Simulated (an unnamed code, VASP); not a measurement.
## One calculation of GaSb, two programs

POSCAR

```
GaSb
1.0
    0.0000000000      3.0658787979      3.1578551619
    3.0658787979      0.0000000000      3.1578551619
    3.0658787979      3.0658787979      0.0000000000
Ga Sb
1 1
Direct
    0.0000000000      0.0000000000      0.0000000000
    0.2500000000      0.2500000000      0.2500000000
```

The input INCAR.step1:

```
SYSTEM = GaSb
PREC = Accurate
ENCUT = 550
ISMEAR = -1
SIGMA = 0.02
LREAL = .FALSE.
LASPH = .TRUE.
NELM = 120
NBANDS = 21
GGA = PE
ALGO = Normal
EDIFF = 1E-5
LWAVE = .TRUE.
LCHARG = .FALSE.
GGA_COMPAT = .FALSE.
```

Contents of INCAR.step2:

```
SYSTEM = GaSb
PREC = Accurate
ENCUT = 550
EDIFF = 1E-6
ISMEAR = -1
SIGMA = 0.02
LREAL = .FALSE.
LASPH = .TRUE.
NELM = 120
ALGO = Normal
ISIF = 2
LWAVE = .FALSE.
LCHARG = .TRUE.
METAGGA = R2SCAN
LMIXTAU = .TRUE.
LELF = .TRUE.
LVHAR = .TRUE.
NBANDS = 21
ISTART = 1
GGA_COMPAT = .FALSE.
```

KPOINTS

```
Automatic mesh
0
G
  8 8 8
  0 0 0
```

Input for the unnamed code:

```yaml
crystal:
  lattice:
    - [0.0, 3.0658787979, 3.1578551619]
    - [3.0658787979, 0.0, 3.1578551619]
    - [3.0658787979, 3.0658787979, 0.0]
  atoms:
    - { symbol: Ga, position: [0.0, 0.0, 0.0] }
    - { symbol: Sb, position: [0.25, 0.25, 0.25] }
kpoints:
  mp_grid: { grid: [8, 8, 8] }
  band_path:
    path:
      - [0.0, 0.0, 0.0]
      - [-0.5, -0.5, 0.0]
      - [-0.375, -0.375, 0.25]
      - [-0.375, 0.0, 0.375]
      - [0.0, 0.0, 0.5]
      - [-0.5, -0.25, 0.25]
      - [-0.013184, -0.013184, 0.0]
    npoints: 1
hamiltonian:
  xc: r2scan
scf:
  occupations: { method: fermi_dirac, width: 0.02 }
  n_extra_bands: 4
output:
  forces: true
  stress: true
  eigenvalues: true
```

Change from the starting cell: uniaxial_z strain +3.0%.

Alike in both runs: task single point; functional r2SCAN; k mesh 8 × 8 × 8; occupations fermi-dirac, width 0.02 eV; no spin polarisation.

|  | VASP | unnamed code |
| --- | --- | --- |
| version | VASP 6.6.1 | unnamed code |
| potentials or method | VASP PAW PBE potentials, release 64 (Ga_d, Sb_d_GW) | plane waves, PAW |
| plane-wave cutoff (eV) | 550 | 500 |
| valence electrons in the cell | 28 | 28 |

|  | VASP | unnamed code | unnamed code less VASP |
| --- | --- | --- | --- |
| pressure (GPa) | -1.5 | -1.5 | 0.00 |
| traceless stress, the component that is largest in VASP (GPa) | -1.00 | -1.02 | -0.013 |

VASP's potentials were made for PBE, not for r2SCAN. With one functional, cell and mesh, what is left measures potentials, basis and numerics.

Neither program's run includes spin-orbit coupling.

Run times:

- unnamed code: 5.9 s of wall time on 2 threads of an AMD EPYC 7R13 (Zen 3), started by `dft run input.yaml --threads 2 --pin off --max-ram 20275MiB --backend cpu --events-out ev --progress --plain --runs-dir out`.

Each run was timed once on a host shared with other jobs, which can slow it. A time includes anything else that the run computed. The unnamed code was a development build. These times show the scale of the cost.
